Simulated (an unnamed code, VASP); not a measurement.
Two plane-wave programs on Cu

```
Cu
1.0
    -1.42740    1.42740    1.34108
     1.42740   -1.42740    1.34108
     1.42740    1.42740   -1.34108
Cu
1
Direct
  0.00000 0.00000 0.00000
```

Alike in both runs: task single point; functional LDA; k mesh 22 × 22 × 22; occupations gaussian, width 0.15 eV; no spin polarisation.

```csv
,VASP,unnamed code
version,VASP 6.6.1,unnamed code
potentials or method,"VASP PAW LDA potentials, release 64 (Cu), cutoff 520 eV","scalar-relativistic, plane waves, PAW"
valence electrons in the cell,11,19
```

|  | VASP | unnamed code | unnamed code less VASP |
| --- | --- | --- | --- |
| gap on the k mesh at the Fermi level (eV) | none | none | - |
| pressure (GPa) | 0.9 | 0.0 | -0.93 |
| traceless stress, the component that is largest in VASP (GPa) | 0.09 | 0.09 | -0.004 |

LDA's correlation is that of Perdew and Zunger in VASP and of Perdew and Wang (1992) in the unnamed code. A gap of «none» marks a metal or a gap that the smearing closes. VASP's potentials hold 11 valence electrons a cell and the unnamed code's 19, so a difference there can come from the potentials and not from the codes.

Run times:

- unnamed code: 4.6 s of wall time on 1 thread of an AMD EPYC 9R45 (Zen 5), started by `dft run input.yaml --threads 1 --pin off --max-ram 2048MiB --backend cpu --events-out ev --progress --plain --runs-dir out`.

Each run was timed once on a host shared with other jobs, which can slow it. A time includes anything else that the run computed. The unnamed code was a development build. These times show the scale of the cost.
